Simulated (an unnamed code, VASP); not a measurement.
## Two plane-wave programs on Au

POSCAR

```
Au
1.0
    2.8999984104      0.0000000000      0.0000000000
   -1.4499992052      2.5114722944      0.0000000000
    0.0000000000      0.0000000000      4.8800000000
Au
2
Direct
    0.3717938741      0.6948217366      0.7500000000
    0.6666666667      0.3333333333      0.2500000000
```

INCAR.step1

```
SYSTEM = Au
PREC = Accurate
ENCUT = 550
ISMEAR = 0
SIGMA = 0.15
LREAL = .False.
LASPH = .True.
NELM = 120
NBANDS = 18
GGA = PE
ALGO = Normal
EDIFF = 1E-5
LWAVE = .True.
LCHARG = .False.
GGA_COMPAT = .False.
```

INCAR.step2

```
SYSTEM = Au
PREC = Accurate
ENCUT = 550
EDIFF = 1E-6
ISMEAR = 0
SIGMA = 0.15
LREAL = .False.
LASPH = .True.
NELM = 120
ALGO = Normal
ISIF = 2
LWAVE = .False.
LCHARG = .False.
METAGGA = R2SCAN
LMIXTAU = .True.
NBANDS = 18
ISTART = 1
GGA_COMPAT = .False.
```

KPOINTS

```
regular mesh
0
Gamma
  18 18 10
  0 0 0
```

Input for the unnamed code:

```yaml
crystal:
  lattice:
    - [2.8999984104, 0.0, 0.0]
    - [-1.4499992052, 2.5114722944, 0.0]
    - [0.0, 0.0, 4.88]
  atoms:
    - { symbol: Au, position: [0.3717938741, 0.6948217366, 0.75] }
    - { symbol: Au, position: [0.6666666667, 0.3333333333, 0.25] }
basis:
  ecutwfc: 500
kpoints:
  mp_grid: { grid: [18, 18, 10] }
hamiltonian:
  xc: r2scan
scf:
  occupations: { method: gaussian, width: 0.15 }
output:
  forces: true
  stress: true
  eigenvalues: true
```

Alike in both runs: task single point; functional r2SCAN; k mesh 18 × 18 × 10; occupations gaussian, width 0.15 eV; no spin polarisation.

```csv
,VASP,unnamed code
version,VASP 6.6.1,unnamed code
potentials or method,"VASP PAW PBE potentials, release 64 (Au)","scalar-relativistic, plane waves, PAW"
plane-wave cutoff (eV),550,500
valence electrons in the cell,22,38
```

|  | VASP | unnamed code | unnamed code less VASP |
| --- | --- | --- | --- |
| gap on the k mesh at the Fermi level (eV) | none | none | - |
| pressure (GPa) | -1.2 | -1.4 | -0.26 |
| traceless stress, the component that is largest in VASP (GPa) | -0.21 | -0.22 | -0.008 |
| rms of the force components (eV/Å) | 0.018 | 0.017 | -0.0008 |

VASP's potentials were made for PBE, not for r2SCAN. Atom by atom the forces differ by 0.001 eV/Å (rms over components). A gap of «none» marks a metal or a gap that the smearing closes. With one functional, cell and mesh, what is left measures potentials, basis and numerics. VASP's potentials hold 22 valence electrons a cell and the unnamed code's 38, so a difference there can come from the potentials and not from the codes.

Spin-orbit coupling is off throughout.

Cost of the runs:

- unnamed code: 28 s of wall time on 1 thread of an AMD EPYC 9R45 (Zen 5), started by `dft run input.yaml --threads 1 --pin off --max-ram 2560MiB --backend cpu --events-out ev --progress --plain --runs-dir out`.

Each run was timed once on a shared host, so it is rough. A time includes anything else that the run computed. The unnamed code was a development build.
